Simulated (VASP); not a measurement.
# Re2B3 (R-3m) in VASP: single point with PBE

Aim: the single point of Re2B3 with PBE.

All numbers are computed with VASP 6.6.1; they aren't measurements. Logs are shortened: lines on timing, memory, paths and dates and some standing lists are left out, and cuts for length are marked.

## (1) The cell of the first run

It takes space group R-3m (No. 166, trigonal). The conventional cell has a = 3.089 Å, b = 3.089 Å, c = 17.295 Å, α = 90.00°, β = 90.00°, γ = 120.00°. Within 3.1 Å of Re (site symmetry 3m) lie 9 B at 2.26 to 2.38 Å and 7 Re at 2.97 to 3.09 Å. B (site symmetry -3m) has 6 Re at 2.27 Å and 8 B at 2.79 to 3.09 Å within 3.1 Å. Within 2.4 Å of B (site symmetry 3m) lie 3 B at 1.79 Å and 6 Re at 2.26 to 2.38 Å.

## (2) Single point, PBE

The input, INCAR:

```
  PREC = Accurate
  ENCUT = 600
  EDIFF = 1E-6
  ISMEAR = 0
  SIGMA = 0.1
  LREAL = False
  LASPH = True
  NELM = 120
  ALGO = Normal
  ISIF = 2
  LWAVE = False
  LCHARG = False
  GGA = PE
  NBANDS = 20
  GGA_COMPAT = False
```

The input, KPOINTS:

```
regular mesh
0
Gamma
  6 6 6
```

The input, POSCAR:

```
Re2B3
1.0
    1.5444208655      0.8916718024      5.7649406465
   -1.5444208655      0.8916718024      5.7649406465
    0.0000000000     -1.7833436048      5.7649406465
Re B
2 3
Direct
    0.4141252856      0.4141252856      0.4141252856
    0.5858747144      0.5858747144      0.5858747144
    0.0000000000      0.0000000000      0.0000000000
    0.1613627571      0.1613627571      0.1613627571
    0.8386372429      0.8386372429      0.8386372429
```

Potentials or basis: VASP PAW PBE potentials, release 64 (Re, B).

The run is started by

```console
> cat potpaw_PBE.64/Re/POTCAR potpaw_PBE.64/B/POTCAR > POTCAR
> mpirun -np 1 vasp_std > vasp.out
```

OUTCAR:

```text
PREC = Accurate
   ENCUT = 600
   EDIFF = 1E-6
   ISMEAR = 0
   LREAL = False
   LASPH = True
   NELM = 120
   ISIF = 2
   GGA = PE

 ion  position               nearest neighbor table
   1  0.414  0.414  0.414-   4 2.26   4 2.26   4 2.26   3 2.27   3 2.27   3 2.27   5 2.38   5 2.38
                             5 2.38   2 2.97   2 3.32   2 3.32   2 3.32
   2  0.586  0.586  0.586-   5 2.26   5 2.26   5 2.26   3 2.27   3 2.27   3 2.27   4 2.38   4 2.38
                             4 2.38   1 2.97   1 3.32   1 3.32   1 3.32
   3  0.000  0.000  0.000-   2 2.27   1 2.27   2 2.27   2 2.27   1 2.27   1 2.27
   4  0.161  0.161  0.161-   5 1.79   5 1.79   5 1.79   1 2.26   1 2.26   1 2.26   2 2.38   2 2.38
                             2 2.38
   5  0.839  0.839  0.839-   4 1.79   4 1.79   4 1.79   2 2.26   2 2.26   2 2.26   1 2.38   1 2.38
                             1 2.38

  LATTYP: Found a trigonal (rhomboedric) cell.
 ALAT       =     6.0344722280
 COS(alpha) =     0.8689965507

  Lattice vectors:

 A1 = (   1.5444208655,   0.8916718024,   5.7649406465)
 A2 = (  -1.5444208655,   0.8916718024,   5.7649406465)
 A3 = (   0.0000000000,  -1.7833436048,   5.7649406465)

Analysis of symmetry for initial positions (statically):
=====================================================================
 Subroutine PRICEL returns:
 Original cell was already a primitive cell.

 Routine SETGRP: Setting up the symmetry group for a
 trigonal (rhombohedral) supercell.

 Subroutine GETGRP returns: Found 12 space group operations
 (whereof 12 operations were pure point group operations)
 out of a pool of 12 trial point group operations.

The static configuration has the point symmetry D_3d.

Analysis of symmetry for dynamics (positions and initial velocities):
=====================================================================
 Subroutine PRICEL returns:
 Original cell was already a primitive cell.

 Routine SETGRP: Setting up the symmetry group for a
 trigonal (rhombohedral) supercell.

 Subroutine GETGRP returns: Found 12 space group operations
 (whereof 12 operations were pure point group operations)
 out of a pool of 12 trial point group operations.

The dynamic configuration has the point symmetry D_3d.

 Subroutine INISYM returns: Found 12 space group operations
 (whereof 12 operations are pure point group operations),
 and found     1 'primitive' translations

----------------------------------------------------------------------------------------

                                     Primitive cell

  volume of cell :      47.6340

  direct lattice vectors                    reciprocal lattice vectors
     1.544420866  0.891671802  5.764940647     0.323745950  0.186914811  0.057820775
    -1.544420866  0.891671802  5.764940647    -0.323745950  0.186914811  0.057820775
     0.000000000 -1.783343605  5.764940647     0.000000000 -0.373829623  0.057820775

  length of vectors
     6.034472228  6.034472228  6.034472228     0.378274806  0.378274806  0.378274806

  position of ions in fractional coordinates (direct lattice)
     0.414125286  0.414125286  0.414125286
     0.585874714  0.585874714  0.585874714
     0.000000000  0.000000000  0.000000000
     0.161362757  0.161362757  0.161362757
     0.838637243  0.838637243  0.838637243

  ion indices of the primitive-cell ions
   primitive index   ion index
                 1           1
                 2           2
                 3           3
                 4           4
                 5           5

----------------------------------------------------------------------------------------

 KPOINTS: regular mesh

Automatic generation of k-mesh.
 Grid dimensions read from file:
 generate k-points for:    6    6    6

 Generating k-lattice:

  Cartesian coordinates                     Fractional coordinates (reciprocal lattice)
     0.053957658  0.031152469  0.009636796     0.166666667  0.000000000  0.000000000
    -0.053957658  0.031152469  0.009636796     0.000000000  0.166666667  0.000000000
     0.000000000 -0.062304937  0.009636796     0.000000000  0.000000000  0.166666667

  Length of vectors
     0.063045801  0.063045801  0.063045801

  Shift w.r.t. Gamma in fractional coordinates (k-lattice)
     0.000000000  0.000000000  0.000000000

 Subroutine IBZKPT returns following result:
 ===========================================

 Found     32 irreducible k-points:

 Following reciprocal coordinates:
            Coordinates               Weight
  0.000000  0.000000  0.000000      1.000000
  0.166667  0.000000  0.000000      6.000000
  0.333333  0.000000  0.000000      6.000000
  0.500000  0.000000 -0.000000      3.000000
  0.166667  0.166667  0.000000      6.000000
  0.333333  0.166667 -0.000000     12.000000
[... 16 lines left out ...]
  0.500000  0.500000  0.166667      6.000000
 -0.333333  0.500000  0.166667     12.000000
 [... further k-points ...]
   k-points           NKPTS =     32   k-points in BZ     NKDIM =     32   number of bands    NBANDS=     20
   number of dos      NEDOS =    301   number of ions     NIONS =      5
   total plane-waves  NPLWV = 110592
   dimension x,y,z NGX =    48 NGY =   48 NGZ =   48
   dimension x,y,z NGXF=    96 NGYF=   96 NGZF=   96
   ions per type =               2   3
   NGX,Y,Z   is equivalent  to a cutoff of  13.22, 13.22, 13.22 a.u.
   NGXF,Y,Z  is equivalent  to a cutoff of  26.45, 26.45, 26.45 a.u.
 SYSTEM =  unknown system
   PREC   = accura    normal or accurate (medium, high low for compatibility)
   ISTART =      0    job   : 0-new  1-cont  2-samecut
   ICHARG =      2    charge: 1-file 2-atom 10-const
   ISPIN  =      1    spin polarized calculation?
   LNONCOLLINEAR =      F non collinear calculations
   LSORBIT =      F    spin-orbit coupling
   LASPH  =      T    aspherical Exc in radial PAW
   ENCUT  =  600.0 eV  44.10 Ry    6.64 a.u.  12.05 12.05 12.05*2*pi/ulx,y,z
   NELM   =    120;   NELMIN=  2; NELMDL= -5     # of ELM steps
   EDIFF  = 0.1E-05   stopping-criterion for ELM
   LREAL  =      F    real-space projection
   EDIFFG = 0.1E-04   stopping-criterion for IOM
   NSW    =      0    number of steps for IOM
   IBRION =     -1    ionic relax: 0-MD 1-quasi-New 2-CG
   NFREE  =      0    steps in history (QN), initial steepest desc. (CG)
   ISIF   =      2    stress and relaxation
   ISYM   =      2    0-nonsym 1-usesym 2-fastsym
   POTIM  = 0.5000    time-step for ionic-motion
   TEBEG  =    0.0;   TEEND  =   0.0 temperature during run
   PSTRESS=    0.0 pullay stress
   NELECT =      23.0000    total number of electrons
   NUPDOWN=      -1.0000    fix difference up-down
   EMIN   =  10.00;   EMAX   =-10.00  energy-range for DOS
   EFERMI =   0.00;   METHOD = LEGACY
   ISMEAR =     0;   SIGMA  =   0.10  broadening in eV -4-tet -1-fermi 0-gaus
   EFERMI_NEDOS =   21; number of points for ismear=-14 and -15
   IALGO  =     38    algorithm
   IMIX   =      4    mixing-type and parameters
     AMIX     =   0.40;   BMIX     =  1.00
     AMIX_MAG =   1.60;   BMIX_MAG =  1.00
  volume/ion in A,a.u.               =       9.53        64.29
  Fermi-wavevector in a.u.,A,eV,Ry     =   1.284336  2.427042 22.443053  1.649518
  Thomas-Fermi vector in A             =   2.416535
   LORBIT       =      0    0 simple, 1 ext, 2 COOP (PROOUT), +10 PAW based schemes
   GGA     = PE    functional components
   LHFCALC =     F    Hartree Fock is set to
   AEXX    =    0.0000 exact exchange contribution
   IVDW    =     0    specifies the selected vdW correction
   LEPSILON=     F    determine dielectric tensor
   LRPA    =     F    only Hartree local field effects (RPA)
 non-spin polarized calculation
 Gauss-broadening in eV      SIGMA  =   0.10
  energy-cutoff  :      600.00
  volume of cell :       47.63
 maximum number of plane-waves:      1604
   NGX = 25   NGY = 25   NGZ = 25

 number of electron      23.0000000 magnetization

 Free energy of the ion-electron system (eV)
  ---------------------------------------------------
  ext. energy  EPLUGINS =         0.00000000
  ---------------------------------------------------
  free energy    TOTEN  =       -44.34700567 eV

  energy without entropy =      -44.34388419  energy(sigma->0) =      -44.34544493

 E-fermi :   9.0905     XC(G=0): -13.3096

 val. band max:        9.0752620041   @ k =   0.5000   0.5000   0.1667
 cond. band min:       9.2097069336   @ k =  -0.1667   0.5000   0.1667
 fundamental gap:      0.1344449295
 Fermi energy:         9.0905408237

 k-point     1 :       0.0000    0.0000    0.0000
  band No.  band energies     occupation
      1      -6.2317      2.00000
      2      -0.8784      2.00000
      3      -0.3292      2.00000
      4       3.8109      2.00000
      5       3.8109      2.00000
      6       4.3559      2.00000
[... 12 lines left out ...]
     19      13.9602      0.00000
     20      14.2626      0.00000

 k-point     2 :       0.1667    0.0000    0.0000
  band No.  band energies     occupation
      1      -5.6977      2.00000
      2      -0.5848      2.00000
      3       0.1276      2.00000
      4       2.4582      2.00000
      5       3.3082      2.00000
      6       4.2197      2.00000
[... 12 lines left out ...]
     19      15.3674      0.00000
     20      15.6660      0.00000

 k-point     3 :       0.3333    0.0000    0.0000
  band No.  band energies     occupation
      1      -4.3324      2.00000
      2      -0.9387      2.00000
      3       0.5540      2.00000
      4       2.2107      2.00000
      5       2.5240      2.00000
      6       3.4759      2.00000
[... 12 lines left out ...]
     19      15.6005      0.00000
     20      16.4012      0.00000

 k-point     4 :       0.5000    0.0000   -0.0000
  band No.  band energies     occupation
      1      -2.8800      2.00000
      2      -2.2725      2.00000
      3       0.4569      2.00000
      4       2.2000      2.00000
      5       3.1078      2.00000
      6       3.3424      2.00000
[... 429 lines left out ...]
 k-point    23 :       0.5000    0.5000    0.1667
  band No.  band energies     occupation
      1      -4.2417      2.00000
      2      -0.7571      2.00000
      3       0.2596      2.00000
      4       2.2637      2.00000
      5       2.3615      2.00000
      6       3.4172      2.00000
[... 12 lines left out ...]
     19      15.4236      0.00000
     20      16.0508      0.00000

 k-point    24 :      -0.3333    0.5000    0.1667
  band No.  band energies     occupation
      1      -3.2208      2.00000
      2      -1.1737      2.00000
      3       0.6093      2.00000
      4       1.1926      2.00000
      5       2.5623      2.00000
      6       3.3332      2.00000
[... 12 lines left out ...]
     19      15.8840      0.00000
     20      16.5452      0.00000

 [... further k-points ...]

------------------------ aborting loop because EDIFF is reached ----------------------------------------

  FORCE on cell =-STRESS in cart. coord.  units (eV):
  Direction    XX          YY          ZZ          XY          YZ          ZX
  --------------------------------------------------------------------------------------
  -------------------------------------------------------------------------------------
  Total        0.5088152      0.5088152      0.5649807      0.0000000     -0.0000000      0.0000000
  in kB       17.1140922     17.1140922     19.0032282      0.0000000     -0.0000000      0.0000000
  external PRESSURE =      17.7438042 kB  Pullay stress =       0.0000000 kB

 VOLUME and BASIS-vectors are now :
 -----------------------------------------------------------------------------
  energy-cutoff  :      600.00
  volume of cell :       47.63
      direct lattice vectors                 reciprocal lattice vectors
     1.544420866  0.891671802  5.764940647     0.323745950  0.186914811  0.057820775
    -1.544420866  0.891671802  5.764940647    -0.323745950  0.186914811  0.057820775
     0.000000000 -1.783343605  5.764940647     0.000000000 -0.373829623  0.057820775

 POSITION                                       TOTAL-FORCE (eV/Angst)
 -----------------------------------------------------------------------------------
      0.00000      0.00000      7.16222         0.000000     -0.000000     -0.054442
      0.00000      0.00000     10.13260         0.000000     -0.000000      0.054442
      0.00000      0.00000      0.00000         0.000000     -0.000000      0.000000
      0.00000      0.00000      2.79074         0.000000     -0.000000      0.031099
      0.00000      0.00000     14.50408         0.000000      0.000000     -0.031099
 -----------------------------------------------------------------------------------
    total drift:                               -0.000000     -0.000000      0.000000

  FREE ENERGIE OF THE ION-ELECTRON SYSTEM (eV)
  ---------------------------------------------------
  free  energy   TOTEN  =       -44.3470056709 eV

  energy  without entropy=      -44.3438841869  energy(sigma->0) =      -44.34544493
```

Wall time 1.8 min (1 thread of Intel Xeon (Emerald Rapids), shared host); peak memory 0.33 GiB.

What came out:

```
Free energy            : -44.3470 eV
Pressure               : 1.8 GPa
Largest force          : 0.054 eV/Å
Band gap on the k mesh : zero (an odd number of electrons rules out a gap without spin polarisation)
```

Forces on the atoms (eV/Å):
```
Re   0.000  0.000 -0.054
Re   0.000  0.000  0.054
B    0.000  0.000  0.000
B    0.000  0.000  0.031
B    0.000  0.000 -0.031
```

Caveat: the k points lie up to 0.40 Å⁻¹ apart, too coarse for converged energies and pressures of a metal; spin-orbit coupling is left out, which moves the levels of the heavy elements; an odd number of electrons without spin polarisation forces a metal; a magnetic or distorted state may lie lower.

The gap in the log of VASP goes by the Fermi energy; the results here count the filled bands.